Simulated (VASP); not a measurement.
# Al16CN15 (a cell with a defect) in VASP: further runs

Aim: see how the results for Al16CN15 (a cell with a defect) move with the level of theory and the settings. Levels: PBE, r2SCAN. Tasks: single point.

All numbers are computed with VASP 6.6.1; they aren't measurements. Logs are shortened: lines on timing, memory, paths and dates and some standing lists are left out, and cuts for length are marked.

## 1. The cell of the first run

The cell holds a defect, 32 atoms: a = 6.260 Å, b = 6.260 Å, c = 10.035 Å, α = 90.00°, β = 90.00°, γ = 120.00°.

## 2. Single point, PBE

File INCAR:

```
SYSTEM = Al16CN15
ALGO = Normal ; EDIFF = 1E-6
ENCUT = 520 ; GGA = PE
ISIF = 2 ; ISMEAR = 0
LASPH = .TRUE. ; LCHARG = .TRUE.
LELF = .TRUE. ; LREAL = Auto
LVHAR = .TRUE. ; LWAVE = .FALSE.
NBANDS = 86 ; NELECT = 126.0
NELM = 60 ; PREC = Accurate
SIGMA = 0.01
```

File KPOINTS:

```
Automatic mesh
0
Gamma
  1 1 1
  0.25 0.25 0.25
```

File POSCAR:

```
Al16CN15
1.0
    6.2595139326      0.0000000578      0.0000000000
   -3.1297570163      5.4208980521      0.0000000000
    0.0000000000      0.0000000000     10.0348065068
Al N C
16 15 1
Direct
    0.3324607873      0.1648601114      0.2518829417
    0.1671754685      0.3339863365      0.5006513523
    0.3338827658      0.1700991309      0.7500726683
    0.1678799319      0.3325600827      1.0012097469
    0.3345091158      0.6615182322      0.2526965447
    0.1813708639      0.8422505280      0.5002379111
    0.3324377671      0.6645124050      0.7507599008
    0.1692880535      0.8339466363      0.9978448822
    0.8375340884      0.1641965012      0.2521244032
    0.6587906947      0.3193964357      0.4968206992
    0.8383290208      0.1688078464      0.7500286456
    0.6656531446      0.3297078395      0.9985506229
    0.8350415506      0.6581944202      0.2337380252
    0.6588636587      0.8404422405      0.5024296108
    0.8364082992      0.6693715212      0.7499733457
    0.6673453287      0.8317568974      0.9982910672
    0.3313281261      0.1685517428      0.4399977456
    0.1692674506      0.3300753398      0.1906435351
    0.3329325995      0.1678737506      0.9397338114
    0.1692114214      0.3335097086      0.6904433200
    0.3320987629      0.6680080763      0.4405934551
    0.1715886922      0.8295958284      0.1911401901
    0.3338887099      0.6670183050      0.9411446581
    0.1715867940      0.8351607949      0.6914920074
    0.8328959652      0.1677091741      0.4402307921
    0.6658649828      0.3234591586      0.1901064067
    0.8328629141      0.1666296574      0.9408953259
    0.6715612045      0.3356578747      0.6900248242
    0.6711117364      0.8290880569      0.1925255076
    0.8334685268      0.6662074304      0.9416199865
    0.6683379045      0.8333086840      0.6934349476
    0.8327488507      0.6707677454      0.4566680010
```

Potentials or basis: VASP PAW PBE potentials, release 64 (Al, N, C).

On the command line:

```console
> cat potpaw_PBE.64/Al/POTCAR potpaw_PBE.64/N/POTCAR potpaw_PBE.64/C/POTCAR > POTCAR
> mpirun -np 1 vasp_std > vasp.out
```

OUTCAR:

```text
SYSTEM = Al16CN15
   EDIFF = 1E-6
   ENCUT = 520
   GGA = PE
   ISIF = 2
   ISMEAR = 0
   LASPH = .TRUE.
   LREAL = Auto
   NELECT = 126.0
   NELM = 60
   PREC = Accurate

 ion  position               nearest neighbor table
   1  0.332  0.165  0.252-  18 1.88  17 1.89  26 1.91  22 1.92  10 3.03   6 3.05   2 3.09   4 3.09
                             9 3.10   5 3.10   8 3.12  12 3.12  13 3.12  13 3.15   5 3.16   9 3.16
   2  0.167  0.334  0.501-  17 1.89  20 1.90  21 1.91  25 1.91   5 3.06   9 3.07  11 3.07   3 3.08
                             7 3.08   1 3.09   6 3.12  10 3.12  14 3.13  14 3.14  10 3.14   6 3.14
   3  0.334  0.170  0.750-  20 1.88  19 1.90  24 1.91  28 1.93   6 3.07  12 3.07   2 3.08   8 3.08
                             4 3.09  10 3.09  11 3.10   7 3.10  15 3.12  15 3.14   7 3.16  11 3.16
   4  0.168  0.333  0.001-  19 1.89  18 1.90  23 1.91  27 1.91   3 3.09  11 3.09   9 3.09   5 3.09
                             7 3.09   1 3.09  12 3.12   8 3.13  16 3.13  16 3.13   8 3.13  12 3.13
   5  0.335  0.662  0.253-  21 1.89  22 1.90  18 1.90  29 1.92   2 3.06  14 3.06   6 3.07   4 3.09
                             1 3.10   9 3.11  13 3.12  16 3.13   8 3.14   9 3.15  13 3.15   1 3.16
   6  0.181  0.842  0.500-  21 1.86  17 1.87  24 1.92  32 1.94  10 2.99  14 2.99   1 3.05   3 3.07
                             5 3.07   7 3.08   2 3.12  15 3.13   2 3.14  14 3.27  13 3.27  10 3.27
   7  0.332  0.665  0.751-  24 1.89  20 1.89  31 1.91  23 1.91  14 3.06   8 3.07  16 3.08   6 3.08
                             2 3.08   4 3.09  11 3.10   3 3.10  15 3.12  15 3.14   3 3.16  11 3.16
   8  0.169  0.834  0.998-  23 1.89  19 1.90  30 1.91  22 1.94  13 2.98   7 3.07  15 3.07   3 3.08
                            12 3.11   1 3.12  16 3.12   4 3.13   4 3.13  16 3.14   5 3.14  12 3.15
   9  0.838  0.164  0.252-  25 1.89  26 1.90  18 1.90  29 1.91  10 3.05  14 3.07   2 3.07   4 3.09
[... 17 lines left out ...]
  19  0.333  0.168  0.940-   4 1.89  12 1.90   8 1.90   3 1.90
  20  0.169  0.334  0.690-   3 1.88  11 1.89   7 1.89   2 1.90
  21  0.332  0.668  0.441-   6 1.86  14 1.88   5 1.89   2 1.91
  22  0.172  0.830  0.191-  13 1.87   5 1.90   1 1.92   8 1.94
[... 8 lines left out ...]
  31  0.668  0.833  0.693-  15 1.89  11 1.91   7 1.91  14 1.92
  32  0.833  0.671  0.457-  14 1.92   6 1.94  10 1.95  13 2.24

  LATTYP: Found a hexagonal cell.
 ALAT       =     6.2595139326
 C/A-ratio  =     1.6031287117

  Lattice vectors:

 A1 = (   6.2595139326,   0.0000000578,   0.0000000000)
 A2 = (  -3.1297570163,   5.4208980521,   0.0000000000)
 A3 = (   0.0000000000,   0.0000000000,  10.0348065068)

Analysis of symmetry for initial positions (statically):
=====================================================================
 Subroutine PRICEL returns:
 Original cell was already a primitive cell.

 Routine SETGRP: Setting up the symmetry group for a
 hexagonal supercell.

 Subroutine GETGRP returns: Found  1 space group operations
 (whereof  1 operations were pure point group operations)
 out of a pool of 24 trial point group operations.

The static configuration has the point symmetry C_1 .

Analysis of symmetry for dynamics (positions and initial velocities):
=====================================================================
 Subroutine PRICEL returns:
 Original cell was already a primitive cell.

 Routine SETGRP: Setting up the symmetry group for a
 hexagonal supercell.

 Subroutine GETGRP returns: Found  1 space group operations
 (whereof  1 operations were pure point group operations)
 out of a pool of 24 trial point group operations.

The dynamic configuration has the point symmetry C_1 .

 Subroutine INISYM returns: Found  1 space group operations
 (whereof  1 operations are pure point group operations),
 and found     1 'primitive' translations

----------------------------------------------------------------------------------------

                                     Primitive cell

  volume of cell :     340.5029

  direct lattice vectors                    reciprocal lattice vectors
     6.259513933  0.000000058  0.000000000     0.159756813  0.092235641  0.000000000
    -3.129757016  5.420898052  0.000000000    -0.000000002  0.184471279  0.000000000
     0.000000000  0.000000000 10.034806507     0.000000000  0.000000000  0.099653142

  length of vectors
     6.259513933  6.259513933 10.034806507     0.184471279  0.184471279  0.099653142

  position of ions in fractional coordinates (direct lattice)
     0.332460787  0.164860111  0.251882942
     0.167175468  0.333986336  0.500651352
     0.333882766  0.170099131  0.750072668
     0.167879932  0.332560083  0.001209747
     0.334509116  0.661518232  0.252696545
     0.181370864  0.842250528  0.500237911
[... 24 lines left out ...]
     0.668337904  0.833308684  0.693434948
     0.832748851  0.670767745  0.456668001

  ion indices of the primitive-cell ions
   primitive index   ion index
                 1           1
                 2           2
                 3           3
                 4           4
                 5           5
                 6           6
[... 24 lines left out ...]
                31          31
                32          32

----------------------------------------------------------------------------------------

 KPOINTS: Automatic mesh

Automatic generation of k-mesh.
 Grid dimensions read from file:
 generate k-points for:    1    1    1

 Generating k-lattice:

  Cartesian coordinates                     Fractional coordinates (reciprocal lattice)
     0.159756813  0.092235641  0.000000000     1.000000000  0.000000000  0.000000000
    -0.000000002  0.184471279  0.000000000     0.000000000  1.000000000  0.000000000
     0.000000000  0.000000000  0.099653142     0.000000000  0.000000000  1.000000000

  Length of vectors
     0.184471279  0.184471279  0.099653142

  Shift w.r.t. Gamma in fractional coordinates (k-lattice)
     0.250000000  0.250000000  0.250000000

 Subroutine IBZKPT returns following result:
 ===========================================

 Found      6 irreducible k-points:

 Following reciprocal coordinates:
            Coordinates               Weight
  0.250000  0.250000  0.250000      2.000000
 -0.250000  0.500000  0.250000      2.000000
  0.500000  0.250000  0.250000      2.000000
 -0.250000 -0.250000  0.250000      2.000000
  0.250000  0.500000  0.250000      2.000000
  0.500000 -0.250000  0.250000      2.000000
   k-points           NKPTS =      6   k-points in BZ     NKDIM =      6   number of bands    NBANDS=     86
   number of dos      NEDOS =    301   number of ions     NIONS =     32
   total plane-waves  NPLWV = 184320
   dimension x,y,z NGX =    48 NGY =   48 NGZ =   80
   dimension x,y,z NGXF=    96 NGYF=   96 NGZF=  160
   ions per type =              16  15   1
   NGX,Y,Z   is equivalent  to a cutoff of  12.75, 12.75, 13.25 a.u.
   NGXF,Y,Z  is equivalent  to a cutoff of  25.50, 25.50, 26.51 a.u.
 SYSTEM =  Al16CN15
   PREC   = accura    normal or accurate (medium, high low for compatibility)
   ISTART =      0    job   : 0-new  1-cont  2-samecut
   ICHARG =      2    charge: 1-file 2-atom 10-const
   ISPIN  =      1    spin polarized calculation?
   LNONCOLLINEAR =      F non collinear calculations
   LSORBIT =      F    spin-orbit coupling
   LASPH  =      T    aspherical Exc in radial PAW
   ENCUT  =  520.0 eV  38.22 Ry    6.18 a.u.  11.64 11.64 18.66*2*pi/ulx,y,z
   NELM   =     60;   NELMIN=  2; NELMDL= -5     # of ELM steps
   EDIFF  = 0.1E-05   stopping-criterion for ELM
   LREAL  =      T    real-space projection
   EDIFFG = 0.1E-04   stopping-criterion for IOM
   NSW    =      0    number of steps for IOM
   IBRION =     -1    ionic relax: 0-MD 1-quasi-New 2-CG
   NFREE  =      0    steps in history (QN), initial steepest desc. (CG)
   ISIF   =      2    stress and relaxation
   ISYM   =      2    0-nonsym 1-usesym 2-fastsym
   POTIM  = 0.5000    time-step for ionic-motion
   TEBEG  =    0.0;   TEEND  =   0.0 temperature during run
   PSTRESS=    0.0 pullay stress
   NELECT =     126.0000    total number of electrons
   NUPDOWN=      -1.0000    fix difference up-down
   EMIN   =  10.00;   EMAX   =-10.00  energy-range for DOS
   EFERMI =   0.00;   METHOD = LEGACY
   ISMEAR =     0;   SIGMA  =   0.01  broadening in eV -4-tet -1-fermi 0-gaus
   EFERMI_NEDOS =   21; number of points for ismear=-14 and -15
   IALGO  =     38    algorithm
   IMIX   =      4    mixing-type and parameters
     AMIX     =   0.40;   BMIX     =  1.00
     AMIX_MAG =   1.60;   BMIX_MAG =  1.00
  volume/ion in A,a.u.               =      10.64        71.81
  Fermi-wavevector in a.u.,A,eV,Ry     =   1.175325  2.221043 18.794944  1.381389
  Thomas-Fermi vector in A             =   2.311708
   LORBIT       =      0    0 simple, 1 ext, 2 COOP (PROOUT), +10 PAW based schemes
   GGA     = PE    functional components
   LHFCALC =     F    Hartree Fock is set to
   AEXX    =    0.0000 exact exchange contribution
   IVDW    =     0    specifies the selected vdW correction
   LEPSILON=     F    determine dielectric tensor
   LRPA    =     F    only Hartree local field effects (RPA)
 non-spin polarized calculation
 Gauss-broadening in eV      SIGMA  =   0.01
  energy-cutoff  :      520.00
  volume of cell :      340.50
 maximum number of plane-waves:      9148
 NGX is ok and might be reduce to    48

 number of electron     125.9999989 magnetization

 Free energy of the ion-electron system (eV)
  ---------------------------------------------------
  ext. energy  EPLUGINS =         0.00000000
  ---------------------------------------------------
  free energy    TOTEN  =      -243.19827831 eV

  energy without entropy =     -243.19827831  energy(sigma->0) =     -243.19827831

 E-fermi :   6.0641     XC(G=0): -10.8121

 val. band max:        5.9472071452   @ k =   0.5000  -0.2500   0.2500
 cond. band min:       6.1208601026   @ k =   0.2500   0.5000   0.2500
 fundamental gap:      0.1736529574
 Fermi energy:         6.0641291119

 k-point     1 :       0.2500    0.2500    0.2500
  band No.  band energies     occupation
      1      -8.5719      2.00000
      2      -8.1673      2.00000
      3      -7.9765      2.00000
      4      -7.9283      2.00000
      5      -7.6368      2.00000
      6      -7.6161      2.00000
[... 457 lines left out ...]
     74      12.7821      0.00000
     75      13.0408      0.00000
 [bands above 75 left out]

------------------------ aborting loop because EDIFF is reached ----------------------------------------

  FORCE on cell =-STRESS in cart. coord.  units (eV):
  Direction    XX          YY          ZZ          XY          YZ          ZX
  --------------------------------------------------------------------------------------
  -------------------------------------------------------------------------------------
  Total       -3.8336641     -6.0011777     -6.4522069     -1.8518917      1.6143814     -0.6993256
  in kB      -18.0386399    -28.2374982    -30.3597377     -8.7137546      7.5961911     -3.2905548
  external PRESSURE =     -25.5452919 kB  Pullay stress =       0.0000000 kB

 VOLUME and BASIS-vectors are now :
 -----------------------------------------------------------------------------
  energy-cutoff  :      520.00
  volume of cell :      340.50
      direct lattice vectors                 reciprocal lattice vectors
     6.259513933  0.000000058  0.000000000     0.159756813  0.092235641  0.000000000
    -3.129757016  5.420898052  0.000000000    -0.000000002  0.184471279  0.000000000
     0.000000000  0.000000000 10.034806507     0.000000000  0.000000000  0.099653142

 POSITION                                       TOTAL-FORCE (eV/Angst)
 -----------------------------------------------------------------------------------
      1.56507      0.89369      2.52760         0.067224     -0.131546      0.004319
      0.00114      1.81051      5.02394        -0.196996      0.095170      0.004114
      1.55757      0.92209      7.52683         0.164776      0.000447     -0.072176
      0.01001      1.80277      0.01214        -0.202226      0.086367     -0.004369
      0.02347      3.58602      2.53576         0.133335     -0.027204      0.004108
     -1.50075      4.56575      5.01979        -0.093696      0.023732     -0.037107
[... 24 lines left out ...]
      1.57542      4.51728      6.95849        -0.181712      0.121980     -0.048505
      3.11326      3.63616      4.58258         0.128579     -0.087379     -0.009015
 -----------------------------------------------------------------------------------
    total drift:                                0.010649     -0.002186      0.011508

  FREE ENERGIE OF THE ION-ELECTRON SYSTEM (eV)
  ---------------------------------------------------
  free  energy   TOTEN  =      -243.1982783138 eV

  energy  without entropy=     -243.1982783138  energy(sigma->0) =     -243.19827831
```

Run time: 5.5 min. Hardware: 1 thread of Intel Xeon Platinum 8488C (Sapphire Rapids), shared host; peak memory 0.47 GiB.

Results:

```
Free energy   : -243.1983 eV
Largest force : 0.273 eV/Å
```

Forces on the atoms (eV/Å):
```
Al   0.067 -0.132  0.004
Al  -0.197  0.095  0.004
Al   0.165  0.000 -0.072
Al  -0.202  0.086 -0.004
Al   0.133 -0.027  0.004
Al  -0.094  0.024 -0.037
Al   0.183 -0.095  0.037
Al  -0.083  0.009  0.065
Al   0.130 -0.081  0.036
Al  -0.045  0.075  0.108
Al   0.057  0.010  0.065
Al  -0.059  0.103 -0.089
Al   0.145 -0.001 -0.020
Al  -0.128  0.151 -0.067
Al   0.123 -0.131  0.012
Al  -0.097  0.141  0.025
N    0.205 -0.102 -0.072
N   -0.156  0.085 -0.015
N    0.197 -0.140  0.042
N   -0.149  0.094 -0.015
N    0.200 -0.113  0.043
N   -0.200  0.115 -0.027
N    0.097 -0.115 -0.022
N   -0.226  0.044  0.075
N    0.189 -0.115  0.006
N   -0.116  0.139  0.056
N    0.224 -0.100 -0.074
N   -0.223  0.037 -0.012
N   -0.273  0.018 -0.002
N    0.188 -0.109  0.004
N   -0.182  0.122 -0.049
C    0.129 -0.087 -0.009
```

Levels at points of the mesh, in eV from the Fermi level:
```csv
k point,band 61,band 62,band 63,band 64,band 65,band 66
"(0.25, 0.25, 0.25)",-0.71,-0.48,-0.12,0.07,5.34,5.77
```

Caveat: the k points lie up to 0.58 Å⁻¹ apart; the cell carries a net charge on a neutralising background, which shifts energy and pressure; the cell is charged against a uniform background, so pressure and absolute levels hang on convention.

## 3. Single point, r2SCAN

File POSCAR:

```
Al16CN15
1.0
    6.2595139326      0.0000000578      0.0000000000
   -3.1297570163      5.4208980521      0.0000000000
    0.0000000000      0.0000000000     10.0348065068
Al N C
16 15 1
Direct
    0.3360430055      0.1655628782      0.2522310013
    0.1682380131      0.3337297131      0.4986096259
    0.3347948091      0.1665629281      0.7505476258
    0.1678232280      0.3336836733      1.0021220686
    0.3362618873      0.6685988182      0.2519859094
    0.1652245978      0.8325713779      0.5008843487
    0.3348532228      0.6666616025      0.7507386870
    0.1670249727      0.8333371451      0.9991097061
    0.8331105208      0.1653811204      0.2519239900
    0.6691397497      0.3363407791      0.5009242951
    0.8351162894      0.1669680212      0.7508288470
    0.6679998280      0.3344616310      0.9991118654
    0.8350357029      0.6665264847      0.2529078754
    0.6681584800      0.8337002084      0.5009624356
    0.8346326725      0.6667968355      0.7448145580
    0.6678790760      0.8336268824      0.9992001884
    0.3339008115      0.1675996114      0.4411837097
    0.1696396497      0.3321277958      0.1913263382
    0.3324845785      0.1687782016      0.9401575595
    0.1692845846      0.3322879813      0.6902278056
    0.3337981002      0.6697986016      0.4410717463
    0.1715454613      0.8330055110      0.1867599253
    0.3323658257      0.6663090870      0.9403026715
    0.1730450335      0.8340711295      0.6937931771
    0.8319865919      0.1679103774      0.4410293050
    0.6685765409      0.3299904272      0.1867782597
    0.8351862115      0.1692543043      0.9404058768
    0.6671580759      0.3282258337      0.6938044646
    0.6685211508      0.8330246718      0.1869654747
    0.8330798852      0.6682505708      0.9376761512
    0.6671758675      0.8346365192      0.6936999766
    0.8327957090      0.6684517559      0.4424962507
```

File INCAR.step1:

```
PREC = Accurate ; ENCUT = 520
ISMEAR = -1 ; SIGMA = 0.01
LREAL = Auto ; LASPH = True
NELM = 100 ; NELECT = 128.0
NBANDS = 86 ; GGA = PE
ALGO = Normal ; EDIFF = 1E-4
LWAVE = True ; LCHARG = False
```

File INCAR.step2:

```
PREC = Accurate ; ENCUT = 520
EDIFF = 1E-6 ; ISMEAR = -1
SIGMA = 0.01 ; LREAL = Auto
LASPH = True ; NELM = 100
ALGO = Normal ; ISIF = 2
LWAVE = False ; LCHARG = False
METAGGA = R2SCAN ; LMIXTAU = True
NELECT = 128.0 ; NBANDS = 86
ISTART = 1
```

KPOINTS is that of step 2.

Potentials or basis: VASP PAW PBE potentials, release 64 (Al, N, C).

On the command line:

```console
> cat potpaw_PBE.64/Al/POTCAR potpaw_PBE.64/N/POTCAR potpaw_PBE.64/C/POTCAR > POTCAR
> cp INCAR.step1 INCAR
> mpirun -np 1 vasp_std > vasp.out
> cp INCAR.step2 INCAR
> mpirun -np 1 vasp_std > vasp.out
```

It took 13 min on 1 thread of Intel Xeon Platinum 8488C (Sapphire Rapids), shared host; peak memory 0.53 GiB.

It converged, with:

* Free energy: -299.6532 eV
* Largest force: 0.255 eV/Å

Forces in eV/Å, atoms in the order of the input:
```
Al   0.108 -0.062 -0.021
Al  -0.169  0.082  0.001
Al   0.119 -0.072  0.015
Al  -0.094  0.059  0.012
Al   0.083 -0.066  0.019
Al  -0.100  0.074  0.004
Al   0.115 -0.050  0.002
Al  -0.101  0.061  0.018
Al   0.097 -0.042  0.024
Al  -0.127  0.023  0.002
Al   0.091 -0.088 -0.002
Al  -0.101  0.052  0.023
Al   0.096 -0.057 -0.023
Al  -0.098  0.052  0.014
Al   0.110 -0.068  0.037
Al  -0.091  0.055  0.021
N    0.225 -0.121 -0.015
N   -0.171  0.093 -0.017
N    0.164 -0.088 -0.014
N   -0.168  0.105  0.008
N    0.172 -0.114 -0.017
N   -0.167  0.115  0.011
N    0.175 -0.087 -0.022
N   -0.180  0.123 -0.015
N    0.189 -0.088 -0.015
N   -0.188  0.088  0.006
N    0.168 -0.114 -0.032
N   -0.181  0.111 -0.013
N   -0.170  0.102 -0.053
N    0.183 -0.098  0.007
N   -0.195  0.110  0.041
C    0.208 -0.094 -0.004
```

Levels at points of the mesh, in eV from the Fermi level:
```csv
k point,band 60,band 61,band 62,band 63,band 64,band 65,band 66,band 67,band 68,band 69
"(0.25, 0.25, 0.25)",-1.76,-1.54,-0.76,-0.33,-0.28,4.99,5.68,5.77,5.82,6.00
```

Caveat: the k points lie up to 0.58 Å⁻¹ apart; the cell carries a net charge on a neutralising background, which shifts energy and pressure; the cell is charged against a uniform background, so pressure and absolute levels hang on convention; the PAW data sets were made with another functional, which shifts forces and pressure a little.

(Part 1 of 2 ends here.)
